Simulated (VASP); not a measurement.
A run of VASP 6.6.1 is set up as follows.

Contents of INCAR:

```
PREC = Accurate ; ENCUT = 520
EDIFF = 1E-6 ; ISMEAR = 0
SIGMA = 0.1 ; LREAL = F
LASPH = T ; NELM = 80
ALGO = Normal ; ISIF = 2
LWAVE = F ; LCHARG = F
LDIPOL = T ; IDIPOL = 3
DIPOL = 0.5 0.5 0.363 ; GGA = PE
NBANDS = 34
```

Contents of KPOINTS:

```
regular mesh
0
Gamma
  8 8 1
```

File POSCAR:

```
Si4W2Cl
1.0
    3.2290359795      0.0000000000      0.0000000000
    0.0000000000      3.2290359795      0.0000000000
    0.0000000000      0.0000000000     21.9368337387
Si W Cl
4 2 1
Direct
    0.0000000000      0.0000000000      0.1823417202
    0.0000000000      0.0000000000      0.3010024140
    0.5000000000      0.5000000000      0.3590131320
    0.5000000000      0.5000000000      0.4757675544
    0.5000000000      0.5000000000      0.2416720671
    0.0000000000      0.0000000000      0.4178417948
    0.5000000000      0.7500000000      0.5651388074
```

Potentials or basis: VASP PAW PBE potentials, release 64 (Si, W_sv, Cl).

Command:

```bash
$ cat potpaw_PBE.64/Si/POTCAR potpaw_PBE.64/W_sv/POTCAR potpaw_PBE.64/Cl/POTCAR > POTCAR
$ mpirun -np 1 vasp_std > vasp.out
```

(1) What does it give for the band gap on the k mesh?

(2) Predict the largest force.

Results:

(1) zero (an odd number of electrons rules out a gap without spin polarisation).

(2) 0.752 eV/Å.

Caveat: spin-orbit coupling is left out, which moves the levels of the heavy elements; an odd number of electrons without spin polarisation forces a metal; a magnetic or distorted state may lie lower.

Run time: the PBE single point behind this (7 atoms in its input) took 10 min (wall time) on one MPI rank of Intel Xeon 8259CL. The host was shared with other jobs.
